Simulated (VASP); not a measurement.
Here is a VASP 6.6.1 calculation.

INCAR

```
SYSTEM = Sc
PREC = Accurate
ENCUT = 520
EDIFF = 1E-6
ISMEAR = -1
SIGMA = 0.1
LREAL = .False.
LASPH = .True.
NELM = 80
ALGO = Normal
ISIF = 2
LWAVE = .False.
LCHARG = .True.
GGA = RE
LELF = .True.
LVHAR = .True.
NBANDS = 24
```

The input KPOINTS:

```
Automatic mesh
0
Gamma
  8 8 11
  0 0 0
```

Contents of POSCAR:

```
Sc
1.0
    5.1953879283      0.0000000000      0.0000000000
   -2.5976939642      4.4993379285      0.0000000000
    0.0000000000      0.0000000000      3.2454709285
Sc
3
Direct
    0.0000000000      0.0000000000      0.0000000000
    0.3333333333      0.6666666667      0.5000000000
    0.6666666667      0.3333333333      0.5000000000
```

Potentials or basis: VASP PAW PBE potentials, release 64 (Sc_sv).

Run with:

```bash
$ cat potpaw_PBE.64/Sc_sv/POTCAR > POTCAR
$ mpirun -np 1 vasp_std > vasp.out
```

Q: Predict the band gap on the k mesh.

A: Zero (an odd number of electrons rules out a gap without spin polarisation).

Q: What does it give for the pressure?

A: 0.0 GPa.

Caveat: the PAW data sets were made with another functional, which shifts forces and pressure a little.

Run time: the revPBE single point behind this (3 atoms in its input) took 2 min on one MPI rank of Intel Xeon Platinum 8259CL (Skylake/Cascade Lake). The host was shared with other jobs.
